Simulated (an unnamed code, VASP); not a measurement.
InSi2B3: VASP beside the unnamed code

```xyz
6
Lattice="3.6330 0.0000 0.0000 -1.8165 3.1463 0.0000 0.0000 0.0000 6.7430" Properties=species:S:1:pos:R:3 pbc="T T T"
In    0.0000    0.0000    3.3715
Si    0.0000    2.0975    5.0329
Si    1.8165    1.0488    1.7101
B     0.0000    0.0000    1.1134
B     0.0000    0.0000    5.6297
B     0.0000    0.0000    0.0000
```

Alike in both runs: task relaxation of cell and atoms; functional PBE; k mesh 6 × 6 × 4; occupations gaussian, width 0.1 eV; no spin polarisation.

|  | VASP | unnamed code |
| --- | --- | --- |
| version | VASP 6.6.1 | unnamed code |
| potentials or method | VASP PAW PBE potentials, release 64 (In_d, Si, B), cutoff 600 eV | scalar-relativistic, plane waves, PAW |
| valence electrons in the cell | 30 | 30 |

```tsv
	VASP	unnamed code	unnamed code less VASP
gap on the k mesh at the Fermi level, each at its own relaxed structure (eV)	none	none	-
relaxed volume (Å³/atom)	15.41	15.43	+0.013
relaxed cell length with the largest relative difference (Å)	3.412	3.413	+0.0017
```

A gap of «none» marks a metal or a gap that the smearing closes.

Noted on VASP's run: the volume moved by over 15 %.

Run times:

|  | VASP | unnamed code |
| --- | --- | --- |
| wall time | not given | 63 s |
| run on | 1 core | 1 thread |
| processor | Intel Xeon 6975P-C (Granite Rapids) | Intel Xeon Platinum 8375C (Ice Lake) |
| launch command | `mpirun -np 1 vasp_std > vasp.out` | `dft run input.yaml --threads 1 --pin off --max-ram 2560MiB --backend cpu --events-out ev --progress --plain --runs-dir out` |

Each run was timed once on a host shared with other jobs, which can slow it. The unnamed code's time covers its whole relaxation, of 16 steps. The unnamed code was a development build. These times show the scale of the cost.
